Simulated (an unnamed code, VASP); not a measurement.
**AlW14: VASP beside the unnamed code**

```
W Al
1.0
     6.36841    0.00000    0.00000
     0.00000    6.36841    0.00000
     0.00000    0.00000    6.36841
W Al
14 1
Cartesian
  -0.0005 -0.0044 -0.0023
  0.0187 0.0148 3.1613
  1.5548 1.5509 4.8050
  0.0187 3.1593 0.0169
  1.5548 4.8030 1.5530
  -0.0046 3.1737 3.1757
  1.5784 4.7513 4.7533
  3.1631 0.0149 0.0169
  4.8068 1.5509 1.5530
  3.1775 -0.0084 3.1757
  4.7552 1.5746 4.7534
  3.1775 3.1737 -0.0064
  4.7551 4.7513 1.5766
  4.7701 4.7662 4.7683
  3.0706 3.0668 3.0689
```

Alike in both runs: task single point; functional PBEsol; k mesh 3 × 3 × 3; occupations methfessel-paxton of order 1, width 0.1 eV; no spin polarisation.

```csv
,VASP,unnamed code
version,VASP 6.6.1,unnamed code
potentials or method,"VASP PAW PBE potentials, release 64 (W_sv, Al)",plane-wave PAW DFT
plane-wave cutoff (eV),400,420
valence electrons in the cell,199,199
```

VASP gave:

* rms of the force components (eV/Å): 0.056

Q: What did the unnamed code give for the same quantities?

A: rms of the force components (eV/Å): 0.062.

VASP's potentials were made for PBE, not for PBEsol, and the unnamed code warns of the same on its side. The unnamed code's warnings: structure snapped to symmetry.

Neither program's run includes spin-orbit coupling.

Time and hardware:

|  | VASP | unnamed code |
| --- | --- | --- |
| wall time | not given | 1.4 s |
| run on | 1 core | 8 threads |
| processor | virtual AMD Turin | Intel Xeon 6975P-C (Granite Rapids) |
| launch command | `mpirun -np 1 vasp_std > vasp.out` | `dft run input.yaml --threads 8 --pin off --max-ram 18841MiB --backend cpu --events-out ev --progress --plain --runs-dir out` |

Each time is that of a single run on a shared host, so it is rough. A run may also have computed things that aren't shown. The unnamed code was a development build.
